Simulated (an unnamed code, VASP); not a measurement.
ReW: VASP beside the unnamed code

```
Re W
1.0
     4.44515    0.00000    0.00000
     0.00000    3.14698    0.00000
     0.00000    0.00000    4.44525
Re W
2 2
Direct
  0.75000 0.00000 0.74998
  0.25000 0.00000 0.25002
  0.75000 0.50000 0.24998
  0.25000 0.50000 0.75002
```

Alike in both runs: functional PBE; k mesh 4 × 6 × 4; occupations gaussian, width 0.1 eV; no spin polarisation.

The unnamed code relaxed the structure, and its values are those at the end. VASP's run is a single point on that final structure, the one shown.

```csv
,VASP,unnamed code
version,VASP 6.6.1,unnamed code
potentials or method,"VASP PAW PBE potentials, release 64 (Re, W_sv)","scalar-relativistic, plane waves, PAW"
plane-wave cutoff (eV),520,420
valence electrons in the cell,42,58
```

```csv
,VASP,unnamed code,unnamed code less VASP
gap on the k mesh at the Fermi level (eV),none,none,-
pressure (GPa),0.4,0.0,-0.38
```

A gap of «none» marks a metal or a gap that the smearing closes. VASP's potentials hold 42 valence electrons a cell and the unnamed code's 58, so a difference there can come from the potentials and not from the codes.

Neither program's run includes spin-orbit coupling.

Run times:

- unnamed code: 32 s of wall time on 1 thread of an Arm Neoverse V2, started by `dft run input.yaml --threads 1 --pin off --max-ram 2560MiB --backend cpu --events-out ev --progress --plain --runs-dir out`.

Each time is that of a single run on a shared host, so it is rough. The unnamed code's time covers its whole relaxation, of 8 steps. The unnamed code was a development build.
